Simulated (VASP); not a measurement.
# TePt (R-3m) in VASP: notebook

TePt is run at these levels: PBEsol; tasks: single point.

All numbers are computed with VASP 6.6.1; they aren't measurements. Logs are shortened: lines on timing, memory, paths and dates and some standing lists are left out, and cuts for length are marked.

**1. The cell of the first run**

The structure is trigonal, space group R-3m (No. 166). Conventional cell: a = 3.986 Å, b = 3.986 Å, c = 20.015 Å, α = 90.00°, β = 90.00°, γ = 120.00°. Within 3.7 Å of Te (site symmetry 3m) lie 6 Pt at 2.61 to 3.52 Å and 3 Te at 3.61 Å. Within 3.6 Å of Pt (site symmetry 3m) lie 6 Te at 2.61 to 3.52 Å and 3 Pt at 2.72 Å.

**2. Single point, PBEsol (22.95 Å³/atom)**

INCAR reads:

```
ALGO = Normal
EDIFF = 1E-6
ENCUT = 520
GGA = PS
ISIF = 2
ISMEAR = -1
LASPH = T
LCHARG = F
LREAL = F
LWAVE = F
NBANDS = 24
NELM = 80
PREC = Accurate
SIGMA = 0.08
```

KPOINTS reads:

```
k-points
0
Gamma
  10 10 10
```

POSCAR reads:

```
TePt
1.0
    1.9928727618      1.1505856255      6.6717816031
   -1.9928727618      1.1505856255      6.6717816031
    0.0000000000     -2.3011712510      6.6717816031
Te Pt
2 2
Direct
    0.5972025280      0.5972025280      0.5972025280
    0.4027974720      0.4027974720      0.4027974720
    0.8694960363      0.8694960363      0.8694960363
    0.1305039637      0.1305039637      0.1305039637
```

Potentials or basis: VASP PAW PBE potentials, release 64 (Te, Pt).

The run is started by

```sh
cat potpaw_PBE.64/Te/POTCAR potpaw_PBE.64/Pt/POTCAR > POTCAR
mpirun -np 1 vasp_std > vasp.out
```

OUTCAR:

```text
EDIFF = 1E-6
   ENCUT = 520
   GGA = PS
   ISIF = 2
   ISMEAR = -1
   LASPH = T
   LREAL = F
   NELM = 80
   PREC = Accurate

 ion  position               nearest neighbor table
   1  0.597  0.597  0.597-   3 2.61   3 2.61   3 2.61   4 3.52   4 3.52   4 3.52   2 3.61   2 3.61
                             2 3.61
   2  0.403  0.403  0.403-   4 2.61   4 2.61   4 2.61   3 3.52   3 3.52   3 3.52   1 3.61   1 3.61
                             1 3.61
   3  0.869  0.869  0.869-   1 2.61   1 2.61   1 2.61   4 2.72   4 2.72   4 2.72   2 3.52   2 3.52
                             2 3.52
   4  0.131  0.131  0.131-   2 2.61   2 2.61   2 2.61   3 2.72   3 2.72   3 2.72   1 3.52   1 3.52
                             1 3.52

  LATTYP: Found a trigonal (rhomboedric) cell.
 ALAT       =     7.0574824751
 COS(alpha) =     0.8405261344

  Lattice vectors:

 A1 = (   1.9928727618,   1.1505856255,   6.6717816031)
 A2 = (  -1.9928727618,   1.1505856255,   6.6717816031)
 A3 = (   0.0000000000,  -2.3011712510,   6.6717816031)

Analysis of symmetry for initial positions (statically):
=====================================================================
 Subroutine PRICEL returns:
 Original cell was already a primitive cell.

 Routine SETGRP: Setting up the symmetry group for a
 trigonal (rhombohedral) supercell.

 Subroutine GETGRP returns: Found 12 space group operations
 (whereof 12 operations were pure point group operations)
 out of a pool of 12 trial point group operations.

The static configuration has the point symmetry D_3d.

Analysis of symmetry for dynamics (positions and initial velocities):
=====================================================================
 Subroutine PRICEL returns:
 Original cell was already a primitive cell.

 Routine SETGRP: Setting up the symmetry group for a
 trigonal (rhombohedral) supercell.

 Subroutine GETGRP returns: Found 12 space group operations
 (whereof 12 operations were pure point group operations)
 out of a pool of 12 trial point group operations.

The dynamic configuration has the point symmetry D_3d.

 Subroutine INISYM returns: Found 12 space group operations
 (whereof 12 operations are pure point group operations),
 and found     1 'primitive' translations

----------------------------------------------------------------------------------------

                                     Primitive cell

[... 92 lines left out ...]
   ENCUT  =  520.0 eV  38.22 Ry    6.18 a.u.  13.12 13.12 13.12*2*pi/ulx,y,z
   NELM   =     80;   NELMIN=  2; NELMDL= -5     # of ELM steps
   EDIFF  = 0.1E-05   stopping-criterion for ELM
   LREAL  =      F    real-space projection
   EDIFFG = 0.1E-04   stopping-criterion for IOM
   NSW    =      0    number of steps for IOM
   IBRION =     -1    ionic relax: 0-MD 1-quasi-New 2-CG
   NFREE  =      0    steps in history (QN), initial steepest desc. (CG)
   ISIF   =      2    stress and relaxation
   ISYM   =      2    0-nonsym 1-usesym 2-fastsym
   POTIM  = 0.5000    time-step for ionic-motion
   TEBEG  =    0.0;   TEEND  =   0.0 temperature during run
   PSTRESS=    0.0 pullay stress
   NELECT =      32.0000    total number of electrons
   NUPDOWN=      -1.0000    fix difference up-down
   EMIN   =  10.00;   EMAX   =-10.00  energy-range for DOS
   EFERMI =   0.00;   METHOD = LEGACY
   ISMEAR =    -1;   SIGMA  =   0.08  broadening in eV -4-tet -1-fermi 0-gaus
   EFERMI_NEDOS =   21; number of points for ismear=-14 and -15
   IALGO  =     38    algorithm
   IMIX   =      4    mixing-type and parameters
     AMIX     =   0.40;   BMIX     =  1.00
     AMIX_MAG =   1.60;   BMIX_MAG =  1.00
  volume/ion in A,a.u.               =      22.95       154.86
  Fermi-wavevector in a.u.,A,eV,Ry     =   1.152199  2.177341 18.062596  1.327563
  Thomas-Fermi vector in A             =   2.288852
   LORBIT       =      0    0 simple, 1 ext, 2 COOP (PROOUT), +10 PAW based schemes
   GGA     = PS    functional components
   LHFCALC =     F    Hartree Fock is set to
   AEXX    =    0.0000 exact exchange contribution
   IVDW    =     0    specifies the selected vdW correction
   LEPSILON=     F    determine dielectric tensor
   LRPA    =     F    only Hartree local field effects (RPA)
 non-spin polarized calculation
  energy-cutoff  :      520.00
  volume of cell :       91.79
 maximum number of plane-waves:      2506
 NGX is ok and might be reduce to    54

 number of electron      32.0000001 magnetization

 Free energy of the ion-electron system (eV)
  ---------------------------------------------------
  ext. energy  EPLUGINS =         0.00000000
  ---------------------------------------------------
  free energy    TOTEN  =       -22.36908418 eV

  energy without entropy =      -22.32962693  energy(sigma->0) =      -22.34935555

 E-fermi :   8.1008     XC(G=0): -10.9691

 val. band max:        8.0684196226   @ k =   0.4000   0.4000   0.0000
 cond. band min:       8.1121853442   @ k =  -0.3000   0.2000   0.1000
 fundamental gap:      0.0437657217
 Fermi energy:         8.1007959576

 k-point     1 :       0.0000    0.0000    0.0000
  band No.  band energies     occupation
      1      -5.1611      2.00000
      2      -3.6401      2.00000
      3       1.3573      2.00000
      4       2.6309      2.00000
      5       2.6309      2.00000
      6       3.2909      2.00000
[... 637 lines left out ...]
     23      14.2724      0.00000
     24      16.4689      0.00000

 [... further k-points ...]

------------------------ aborting loop because EDIFF is reached ----------------------------------------

  FORCE on cell =-STRESS in cart. coord.  units (eV):
  Direction    XX          YY          ZZ          XY          YZ          ZX
  --------------------------------------------------------------------------------------
  -------------------------------------------------------------------------------------
  Total       -1.0233472     -1.0233472     -0.6016545      0.0000000      0.0000000     -0.0000000
  in kB      -17.8624903    -17.8624903    -10.5018584      0.0000000      0.0000000     -0.0000000
  external PRESSURE =     -15.4089463 kB  Pullay stress =       0.0000000 kB

 VOLUME and BASIS-vectors are now :
 -----------------------------------------------------------------------------
  energy-cutoff  :      520.00
  volume of cell :       91.79
      direct lattice vectors                 reciprocal lattice vectors
     1.992872762  1.150585625  6.671781603     0.250894091  0.144853771  0.049961667
    -1.992872762  1.150585625  6.671781603    -0.250894091  0.144853771  0.049961667
     0.000000000 -2.301171251  6.671781603     0.000000000 -0.289707542  0.049961667

 POSITION                                       TOTAL-FORCE (eV/Angst)
 -----------------------------------------------------------------------------------
      0.00000      0.00000     11.95321         0.000000      0.000000     -0.008367
      0.00000      0.00000      8.06213         0.000000     -0.000000      0.008367
      0.00000      0.00000     17.40326         0.000000      0.000000     -0.001296
      0.00000      0.00000      2.61208         0.000000      0.000000      0.001296
 -----------------------------------------------------------------------------------
    total drift:                                0.000000      0.000000     -0.000000

  FREE ENERGIE OF THE ION-ELECTRON SYSTEM (eV)
  ---------------------------------------------------
  free  energy   TOTEN  =       -22.3690841752 eV

  energy  without entropy=      -22.3296269263  energy(sigma->0) =      -22.34935555
```

OSZICAR:

```text
N       E                     dE             d eps       ncg     rms          rms(c)
DAV:   1     0.162561424805E+03    0.16256E+03   -0.14042E+04  5568   0.118E+03
DAV:   2    -0.162636622143E+02   -0.17883E+03   -0.16527E+03  6656   0.226E+02
DAV:   3    -0.230433281026E+02   -0.67797E+01   -0.66854E+01  6848   0.438E+01
DAV:   4    -0.231308629286E+02   -0.87535E-01   -0.87509E-01  6728   0.543E+00
DAV:   5    -0.231324619249E+02   -0.15990E-02   -0.15989E-02  7024   0.693E-01    0.162E+01
DAV:   6    -0.225371352965E+02    0.59533E+00   -0.18316E+00  6040   0.107E+01    0.922E+00
DAV:   7    -0.224164791251E+02    0.12066E+00   -0.31616E-01  5816   0.523E+00    0.323E+00
DAV:   8    -0.223701241925E+02    0.46355E-01   -0.12483E-01  6288   0.288E+00    0.107E+00
DAV:   9    -0.223696782477E+02    0.44594E-03   -0.11497E-02  6552   0.630E-01    0.402E-01
DAV:  10    -0.223691248583E+02    0.55339E-03   -0.28346E-03  6440   0.346E-01    0.117E-01
DAV:  11    -0.223690858875E+02    0.38971E-04   -0.15029E-04  6432   0.659E-02    0.571E-02
DAV:  12    -0.223690856149E+02    0.27255E-06   -0.12023E-05  6848   0.226E-02    0.418E-02
DAV:  13    -0.223690845032E+02    0.11117E-05   -0.38860E-06  6224   0.150E-02    0.124E-02
DAV:  14    -0.223690841752E+02    0.32794E-06   -0.89076E-07  3576   0.566E-03
   1 F= -.22369084E+02 E0= -.22349356E+02  d E =-.394572E-01
```

stdout:

```text
POSCAR found type information on POSCAR TePt
 POSCAR found :  2 types and       4 ions
 scaLAPACK will be used
 -----------------------------------------------------------------------------
|                                                                             |
|                                                                             |
|     You enforced a specific xc type in the INCAR file but a different       |
|     I HOPE YOU KNOW WHAT YOU ARE DOING!                                     |
|                                                                             |
 -----------------------------------------------------------------------------

 LDA part: xc-table for (Slater+PW92), standard interpolation
 POSCAR, INCAR and KPOINTS ok, starting setup
 FFT: planning ... GRIDC
 FFT: planning ... GRID_SOFT
 FFT: planning ... GRID
 WAVECAR not read
 entering main loop
```

It took 10 min on 1 thread of Intel Xeon Platinum 8488C (Sapphire Rapids), shared host; peak memory 0.53 GiB.

What came out:

```
Free energy            : -22.3691 eV
Pressure               : -1.5 GPa
Largest force          : 0.008 eV/Å
Band gap on the k mesh : zero (bands 16 and 17 overlap by 2.40 eV)
```

Forces on the atoms (eV/Å):
```
Te   0.000  0.000 -0.008
Te   0.000  0.000  0.008
Pt   0.000  0.000 -0.001
Pt   0.000  0.000  0.001
```

Levels at points of the mesh, in eV from the Fermi level:
```
           k point  band 13  band 14  band 15  band 16  band 17  band 18  band 19  band 20
(0.00, 0.00, 0.00)    -1.70     0.66     0.66     0.85     1.21     2.80     2.80     4.53
(0.50, 0.00, 0.00)    -2.48    -1.93    -1.78    -1.11     0.35     1.38     1.97     3.70
(0.50, 0.50, 0.00)    -2.45    -1.75    -1.73    -1.30    -1.13     2.51     3.80     4.68
(0.50, 0.50, 0.50)    -1.65    -1.57     1.19     1.19     1.96     1.96     3.39     4.45
```

Caveat: the PAW data sets were made with another functional, which shifts forces and pressure a little; spin-orbit coupling is left out, which moves the levels of the heavy elements.

**3. Single point, PBEsol**

INCAR reads:

```
SYSTEM = TePt
PREC     = Accurate       ! precision mode
ENCUT    = 520            ! plane-wave cutoff, eV
EDIFF    = 1E-7           ! SCF threshold, eV
ISMEAR   = -1             ! smearing method
SIGMA    = 0.08           ! smearing width, eV
LREAL    = .FALSE.        ! projectors in reciprocal space
LASPH    = .TRUE.         ! aspherical terms in the spheres
NELM     = 80             ! most SCF steps
ALGO     = Normal         ! electronic algorithm
ISIF     = 2              ! what is computed and relaxed
LWAVE    = .FALSE.        ! write WAVECAR
LCHARG   = .TRUE.         ! write CHGCAR
GGA      = PS             ! functional
LELF     = .TRUE.         ! ELF
LVHAR    = .TRUE.       
NBANDS   = 24             ! bands
```

KPOINTS reads:

```
regular mesh
0
G
  10 10 10
  0 0 0
```

POSCAR reads:

```
TePt
1.0
    1.9928727618      1.1505856255      6.6717816031
   -1.9928727618      1.1505856255      6.6717816031
    0.0000000000     -2.3011712510      6.6717816031
Te Pt
2 2
Direct
    0.5972025017      0.5972025017      0.5972025017
    0.4027974983      0.4027974983      0.4027974983
    0.8694959904      0.8694959904      0.8694959904
    0.1305040096      0.1305040096      0.1305040096
```

Potentials or basis: VASP PAW PBE potentials, release 64 (Te, Pt).

The run is started by

```sh
cat potpaw_PBE.64/Te/POTCAR potpaw_PBE.64/Pt/POTCAR > POTCAR
mpirun -np 1 vasp_std > vasp.out
```

Run time: 10 min. Hardware: 1 thread of Intel Xeon Platinum 8488C (Sapphire Rapids), shared host; peak memory 0.53 GiB.

The run converged. Its results:

```
Free energy            : -22.3691 eV
Pressure               : -1.5 GPa
Largest force          : 0.008 eV/Å
Band gap on the k mesh : zero (bands 16 and 17 overlap by 2.40 eV)
```

Forces in eV/Å, atoms in the order of the input:
```
Te   0.000  0.000 -0.008
Te   0.000  0.000  0.008
Pt   0.000  0.000 -0.001
Pt   0.000  0.000  0.001
```

Stress tensor (GPa, compression positive):
```
-1.79  0.00  0.00
 0.00 -1.79  0.00
 0.00  0.00 -1.06
```

Levels at points of the mesh, in eV from the Fermi level:
```tsv
k point	band 12	band 13	band 14	band 15	band 16	band 17	band 18	band 19	band 20	band 21
(0.00, 0.00, 0.00)	-1.90	-1.70	0.66	0.66	0.85	1.21	2.80	2.80	4.53	6.06
(0.50, 0.00, 0.00)	-2.51	-2.48	-1.93	-1.78	-1.11	0.35	1.38	1.97	3.70	4.76
(0.50, 0.50, 0.00)	-2.47	-2.45	-1.75	-1.73	-1.30	-1.13	2.51	3.80	4.68	5.42
(0.50, 0.50, 0.50)	-1.88	-1.65	-1.57	1.19	1.19	1.96	1.96	3.39	4.45	4.84
```

Caveat: the PAW data sets were made with another functional, which shifts forces and pressure a little; spin-orbit coupling is left out, which moves the levels of the heavy elements.

The gap in the log of VASP goes by the Fermi energy; the results here count the filled bands.